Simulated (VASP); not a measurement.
Write the native input for VASP 6.6.1 that does the following.

```
Task                   : single point
Functional             : r2SCAN
Potentials or basis    : VASP PAW PBE potentials, release 64 (C)
Cutoff                 : 660 eV
k mesh                 : 10 × 10 × 10
Occupations            : gaussian, width 0.02 eV
Spin                   : no spin polarisation
Dipole correction      : no
Further INCAR settings : ALGO = Normal; EDIFF = 1e-06; NBANDS = 11
```

The system is C.

```xyz
2
Lattice="0.0000 1.7801 1.7801 1.7801 0.0000 1.7801 1.7801 1.7801 0.0000" Properties=species:S:1:pos:R:3 pbc="T T T"
C     0.0000    0.0000    0.0000
C     0.8901    0.8901    0.8901
```

The input as run:

POSCAR

```
C
1.0
    0.0000000000      1.7801384830      1.7801384830
    1.7801384830      0.0000000000      1.7801384830
    1.7801384830      1.7801384830      0.0000000000
C
2
Direct
    0.0000000000      0.0000000000      0.0000000000
    0.2500000000      0.2500000000      0.2500000000
```

INCAR.step1

```
SYSTEM = C
PREC     = Accurate       ! precision mode
ENCUT    = 660            ! plane-wave cutoff, eV
ISMEAR   = 0              ! smearing method
SIGMA    = 0.02           ! smearing width, eV
LREAL    = .FALSE.        ! projectors in reciprocal space
LASPH    = .TRUE.         ! aspherical terms in the spheres
NELM     = 120            ! most SCF steps
NBANDS   = 11             ! bands
GGA      = PE             ! functional
ALGO     = Normal         ! electronic algorithm
EDIFF    = 1E-5           ! SCF threshold, eV
LWAVE    = .TRUE.         ! write WAVECAR
LCHARG   = .FALSE.        ! write CHGCAR
GGA_COMPAT= .FALSE.
```

INCAR.step2

```
SYSTEM = C
PREC     = Accurate       ! precision mode
ENCUT    = 660            ! plane-wave cutoff, eV
EDIFF    = 1E-6           ! SCF threshold, eV
ISMEAR   = 0              ! smearing method
SIGMA    = 0.02           ! smearing width, eV
LREAL    = .FALSE.        ! projectors in reciprocal space
LASPH    = .TRUE.         ! aspherical terms in the spheres
NELM     = 120            ! most SCF steps
ALGO     = Normal         ! electronic algorithm
ISIF     = 2              ! what is computed and relaxed
LWAVE    = .FALSE.        ! write WAVECAR
LCHARG   = .FALSE.        ! write CHGCAR
METAGGA  = R2SCAN         ! meta-GGA
LMIXTAU  = .TRUE.       
NBANDS   = 11             ! bands
ISTART   = 1            
GGA_COMPAT= .FALSE.
```

KPOINTS

```
Automatic mesh
0
G
  10 10 10
  0 0 0
```

Potentials or basis: VASP PAW PBE potentials, release 64 (C).

Run with:

```bash
$ cat potpaw_PBE.64/C/POTCAR > POTCAR
$ cp INCAR.step1 INCAR
$ mpirun -np 1 vasp_std > vasp.out
$ cp INCAR.step2 INCAR
$ mpirun -np 1 vasp_std > vasp.out
```

It gave:

```json
{
 "Pressure": "0.1 GPa",
 "Band gap on the k mesh": "4.38 eV (least direct gap 5.85 eV)"
}
```

Caveat: the PAW data sets were made with another functional, which shifts forces and pressure a little.

It took 30 s on 1 thread of Intel(R) Xeon(R) Processor (Emerald Rapids), with other jobs on the host, peak memory 0.13 GiB.
